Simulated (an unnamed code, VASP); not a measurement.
## Two plane-wave programs on WSe2

Contents of POSCAR:

```
WSe2
1.0
    3.2499140052      0.0000000000      0.0000000000
   -1.6249570026      2.8145080886      0.0000000000
    0.0000000000      0.0000000000     19.3559784097
Se W
2 1
Direct
    0.6666666667      0.3333333333      0.4133089958
    0.6666666667      0.3333333333      0.5866910042
    0.3333333333      0.6666666667      0.5000000000
```

Contents of INCAR.step1:

```
PREC = Accurate ; ENCUT = 400
EDIFF = 1E-5 ; ISMEAR = 0
SIGMA = 0.03 ; LREAL = False
LASPH = True ; NELM = 120
ALGO = Normal ; ISIF = 2
LWAVE = True ; LCHARG = False
LDIPOL = True ; IDIPOL = 3
DIPOL = 0.5 0.5 0.500 ; NBANDS = 20
GGA = PE ; GGA_COMPAT = False
NELMDL = -8
```

File INCAR.step2:

```
PREC = Accurate ; ENCUT = 400
EDIFF = 1E-6 ; ISMEAR = 0
SIGMA = 0.03 ; LREAL = False
LASPH = True ; NELM = 120
ALGO = Normal ; ISIF = 2
LWAVE = False ; LCHARG = False
LDIPOL = True ; IDIPOL = 3
DIPOL = 0.5 0.5 0.500 ; GGA = PE
LHFCALC = True ; AEXX = 0.25
PRECFOCK = Normal ; NBANDS = 20
ISTART = 1 ; GGA_COMPAT = False
```

The input KPOINTS:

```
Automatic mesh
0
Gamma
  6 6 1
```

Input for the unnamed code:

```yaml
crystal:
  lattice:
    - [3.2499140052, 0.0, 0.0]
    - [-1.6249570026, 2.8145080886, 0.0]
    - [0.0, 0.0, 19.3559784097]
  atoms:
    - { symbol: Se, position: [0.6666666667, 0.3333333333, 0.4133089958] }
    - { symbol: W, position: [0.3333333333, 0.6666666667, 0.5] }
    - { symbol: Se, position: [0.6666666667, 0.3333333333, 0.5866910042] }
basis:
  ecutwfc: 420
kpoints:
  mp_grid: { grid: [6, 6, 1] }
hamiltonian:
  xc: pbe0
  pseudopotentials: { kind: paw, paw: { folder: soft_1 } }
scf:
  occupations: { method: gaussian, width: 0.03 }
  n_extra_bands: 7
  max_iter: 160
output:
  eigenvalues: true
  write_density: true
  write_potential: true
  elf: true
  volumetric_format: npy
efield:
  axis: 3
  dipole_correction: true
```

Alike in both runs: task single point; functional PBE0; k mesh 6 × 6 × 1; occupations gaussian, width 0.03 eV; no spin polarisation.

|  | VASP | unnamed code |
| --- | --- | --- |
| version | VASP 6.6.1 | unnamed code |
| potentials or method | VASP PAW PBE potentials, release 64 (Se, W_sv) | scalar-relativistic, plane waves, PAW |
| plane-wave cutoff (eV) | 400 | 420 |
| valence electrons in the cell | 26 | 46 |

```tsv
	VASP	unnamed code	unnamed code less VASP
gap on the k mesh at the Fermi level (eV)	2.90	2.88	-0.026
least direct gap on the mesh (eV)	2.96	2.94	-0.024
```

VASP's potentials hold 26 valence electrons a cell and the unnamed code's 46, so a difference there can come from the potentials and not from the codes. The unnamed code's warnings: xc potential rough in thin density.

Neither program's run includes spin-orbit coupling.

How long it took:

|  | unnamed code | VASP |
| --- | --- | --- |
| wall time | 11 s | not given |
| run on | 4 threads | 1 core |
| processor | Intel Xeon 6975P-C (Granite Rapids) | virtual AMD Turin |
| launch command | `dft run input.yaml --threads 4 --pin off --max-ram 10240MiB --backend cpu --events-out ev --progress --plain --runs-dir out` | `mpirun -np 1 vasp_std > vasp.out` |

Each time is that of a single run on a shared host, so it is rough. A run may also have computed things that aren't shown. The unnamed code was a development build. These times show the scale of the cost.
